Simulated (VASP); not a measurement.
A run of VASP 6.6.1:

INCAR

```
  PREC = Accurate
  ENCUT = 520
  EDIFF = 1E-7
  ISMEAR = 0
  SIGMA = 0.05
  LREAL = F
  LASPH = T
  NELM = 100
  ALGO = Normal
  ISIF = 2
  LWAVE = F
  LCHARG = T
  GGA = PS
  LELF = T
  LVHAR = T
  NBANDS = 24
```

File KPOINTS:

```
Automatic mesh
0
Gamma
  4 4 2
```

File POSCAR:

```
AcSb
1.0
    5.8150411530      0.0000000000      0.0000000000
   -2.9075205765      5.0359733626      0.0000000000
    0.0000000000      0.0000000000      6.7840583571
Ac Sb
2 2
Direct
    0.6666666667      0.3333333333      0.0626386127
    0.3333333333      0.6666666667      0.5626386127
    0.6666666667      0.3333333333      0.5625613873
    0.3333333333      0.6666666667      0.0625613873
```

Potentials or basis: VASP PAW PBE potentials, release 64 (Ac, Sb).

Launch:

```bash
$ cat potpaw_PBE.64/Ac/POTCAR potpaw_PBE.64/Sb/POTCAR > POTCAR
$ mpirun -np 1 vasp_std > vasp.out
```

Hardware: 1 thread of Intel(R) Xeon(R) 6975P-C (Granite Rapids), on a shared host.

Problem. How long does it take, and how much memory?

Solution. It took 38 s on 1 thread of Intel(R) Xeon(R) 6975P-C (Granite Rapids), with other jobs on the host, peak memory 0.34 GiB. Counts: scf iterations 17, k points 8.
